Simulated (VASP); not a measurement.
**Mo: single point with PBE**

Crystal: Mo.

```xyz
1
Lattice="2.5522 0.0000 0.0000 0.0000 2.5522 0.0000 0.0000 0.0000 2.5522" Properties=species:S:1:pos:R:3 pbc="T T T"
Mo    0.0000    0.0000    0.0000
```

This cell differs from its parent crystal: volume scaled by 0.9405.

```yaml
Program: VASP 6.6.1
Task: single point
Functional: PBE
Potentials_or_basis: VASP PAW PBE potentials, release 64 (Mo_sv)
Cutoff: 520 eV
k_mesh: 12 × 12 × 12
Occupations: fermi-dirac, width 0.03 eV
Spin: no spin polarisation
```

* Pressure: 14.0 GPa
* Band gap on the k mesh: zero (band 7 reaches 12.95 eV, above the bottom of band 8 at 10.59 eV)

Levels at points of the mesh, in eV from the Fermi level:
| k point | band 5 | band 6 | band 7 | band 8 | band 9 | band 10 |
| --- | --- | --- | --- | --- | --- | --- |
| (0.00, 0.00, 0.00) | -6.58 | -4.39 | -4.39 | 4.21 | 4.21 | 4.21 |
| (0.50, 0.00, 0.00) | -3.50 | -3.43 | 0.22 | 0.72 | 0.72 | 4.57 |
| (0.50, 0.50, 0.00) | -5.66 | -2.27 | 1.44 | 1.44 | 6.18 | 6.18 |
| (0.50, 0.50, 0.50) | -3.97 | -3.97 | -3.97 | 6.87 | 6.87 | 7.68 |

It took 16 s on 1 thread of Intel Xeon 8259CL, with other jobs on the host, peak memory 0.13 GiB.
